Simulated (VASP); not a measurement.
## CaF3: single point with PBEsol

The system is CaF3.

```
Ca F
1.0
    -1.87374    1.87374    3.17913
     1.87374   -1.87374    3.17913
     1.87374    1.87374   -3.17913
Ca F
1 3
Direct
  0.00000 0.00000 0.00000
  0.50000 0.50000 0.00000
  0.25000 0.75000 0.50000
  0.75000 0.25000 0.50000
```

This cell differs from its parent crystal: volume scaled by 0.96.

| Quantity | Value |
| --- | --- |
| Program | VASP 6.6.1 |
| Task | single point |
| Functional | PBEsol |
| Potentials or basis | VASP PAW PBE potentials, release 64 (Ca_sv, F) |
| Cutoff | 520 eV |
| k mesh | 10 × 10 × 10 |
| Occupations | fermi-dirac, width 0.05 eV |
| Spin | no spin polarisation |
| Dipole correction | no |
| Further INCAR settings | ALGO = Normal; EDIFF = 1e-07; NBANDS = 24 |

```yaml
Pressure: -0.5 GPa
```

Stress tensor (GPa, compression positive):
```
-0.22  0.00  0.00
 0.00 -0.22  0.00
 0.00  0.00 -1.15
```

Levels at points of the mesh, in eV from the Fermi level:
```
           k point  band 14  band 15  band 16  band 17  band 18  band 19
(0.00, 0.00, 0.00)    -0.04     0.02     0.02     8.11     8.98     9.04
(0.50, 0.00, 0.00)    -0.46    -0.32    -0.02     9.12     9.56     9.82
(0.50, 0.50, 0.00)    -0.17    -0.05     0.14     8.93     9.06     9.63
(0.50, 0.50, 0.50)    -0.50    -0.30    -0.30     7.99     8.53     9.39
```

Run time: 42 s on 1 thread of Intel(R) Xeon(R) 6975P-C (Granite Rapids) (shared host), peak memory 0.23 GiB.

Caveat: the PAW data sets were made with another functional, which shifts forces and pressure a little; an odd number of electrons without spin polarisation forces a metal; a magnetic or distorted state may lie lower.
